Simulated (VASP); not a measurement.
Input of a VASP 6.6.1 run:

Contents of POSCAR:

```
Ca3ZnC
1.0
    4.5579620000      0.0000000000      0.0000000000
    0.0000000000      4.5579620000      0.0000000000
    0.0000000000      0.0000000000      4.5579620000
C Zn Ca
1 1 3
Direct
    0.5000000000      0.5000000000      0.5000000000
    0.0000000000      0.0000000000      0.0000000000
    0.0000000000      0.5000000000      0.5000000000
    0.5000000000      0.0000000000      0.5000000000
    0.5000000000      0.5000000000      0.0000000000
```

INCAR.step1

```
SYSTEM = Ca3ZnC
PREC = Accurate
ENCUT = 660
ISMEAR = -1
SIGMA = 0.0151
LREAL = .FALSE.
LASPH = .TRUE.
NELM = 120
NBANDS = 31
GGA = PE
ALGO = Normal
EDIFF = 1E-5
LWAVE = .TRUE.
LCHARG = .FALSE.
GGA_COMPAT = .FALSE.
```

Contents of INCAR.step2:

```
SYSTEM = Ca3ZnC
PREC = Accurate
ENCUT = 660
EDIFF = 1E-6
ISMEAR = -1
SIGMA = 0.0151
LREAL = .FALSE.
LASPH = .TRUE.
NELM = 120
ALGO = Normal
ISIF = 2
LWAVE = .FALSE.
LCHARG = .FALSE.
METAGGA = R2SCAN
LMIXTAU = .TRUE.
NBANDS = 31
ISTART = 1
GGA_COMPAT = .FALSE.
```

The input KPOINTS:

```
regular mesh
0
G
  8 8 8
  0 0 0
```

Potentials or basis: VASP PAW PBE potentials, release 64 (C, Zn, Ca_sv).

Command:

```console
$ cat potpaw_PBE.64/C/POTCAR potpaw_PBE.64/Zn/POTCAR potpaw_PBE.64/Ca_sv/POTCAR > POTCAR
$ cp INCAR.step1 INCAR
$ mpirun -np 1 vasp_std > vasp.out
$ cp INCAR.step2 INCAR
$ mpirun -np 1 vasp_std > vasp.out
```

(1) Estimate the band gap on the k mesh.

(2) Estimate the pressure.

Results:

(1) zero (bands 23 and 24 overlap by 1.35 eV).

(2) 22.1 GPa.

Caveat: the cell stands under pressure; the PAW data sets were made with another functional, which shifts forces and pressure a little.

Time and hardware: the r2SCAN single point behind this (5 atoms in its input) took 7 min of wall time on one MPI rank of Intel Xeon (Emerald Rapids). The host was shared with other jobs, which can slow a run.
